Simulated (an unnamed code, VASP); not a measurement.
# Ta in VASP and in the unnamed code

```
CELL_PARAMETERS angstrom
4.69369 0.00000 0.00000
0.00000 5.50384 0.00000
0.00000 0.00000 16.05292
ATOMIC_POSITIONS crystal
Ta 0.00000 0.00148 0.01519
Ta 0.50000 0.69828 0.04756
Ta 0.00000 0.45725 0.11158
Ta 0.50000 0.16444 0.14888
Ta 0.00000 0.91059 0.20153
Ta 0.50000 0.63405 0.24640
Ta 0.00000 0.36595 0.29768
Ta 0.50000 0.08941 0.34255
Ta 0.00000 0.83556 0.39520
Ta 0.50000 0.54275 0.43250
Ta 0.00000 0.30172 0.49652
Ta 0.50000 0.99852 0.52889
Ta 0.50000 0.50525 0.61150
Ta 0.00000 0.81835 0.63996
Ta 0.50000 0.06380 0.70821
Ta 0.00000 0.38019 0.74151
Ta 0.50000 0.61981 0.80257
Ta 0.00000 0.93620 0.83587
Ta 0.50000 0.18165 0.90412
Ta 0.00000 0.49475 0.93258
```

Alike in both runs: functional PBE; k mesh 5 × 5 × 3; occupations methfessel-paxton of order 1, width 0.1 eV; no spin polarisation.

The unnamed code relaxed the structure, and its values are those at the end. VASP's run is a single point on that final structure, the one shown.

|  | VASP | unnamed code |
| --- | --- | --- |
| version | VASP 6.6.1 | unnamed code |
| potentials or method | VASP PAW PBE potentials, release 64 (Ta_pv), cutoff 400 eV | scalar-relativistic, plane waves, PAW |
| valence electrons in the cell | 220 | 260 |

|  | VASP | unnamed code | unnamed code less VASP |
| --- | --- | --- | --- |
| gap on the k mesh at the Fermi level (eV) | none | none | - |
| rms of the force components (eV/Å) | 0.024 | 0.025 | +0.0013 |

A gap of «none» marks a metal or a gap that the smearing closes. VASP's potentials hold 220 valence electrons a cell and the unnamed code's 260, so a difference there can come from the potentials and not from the codes. The unnamed code's warnings: structure snapped to symmetry.

Spin-orbit coupling is off throughout.

How long it took:

- unnamed code: 43 s of wall time on 4 threads of an AMD EPYC 9R45 (Zen 5), started by `dft run input.yaml --threads 4 --pin off --max-ram 10240MiB --backend cpu --events-out ev --progress --plain --runs-dir out`.

Each time is that of a single run on a host shared with other jobs, which can slow it. The unnamed code's time covers its whole relaxation, of 5 steps. The unnamed code was a development build. These times show the scale of the cost.
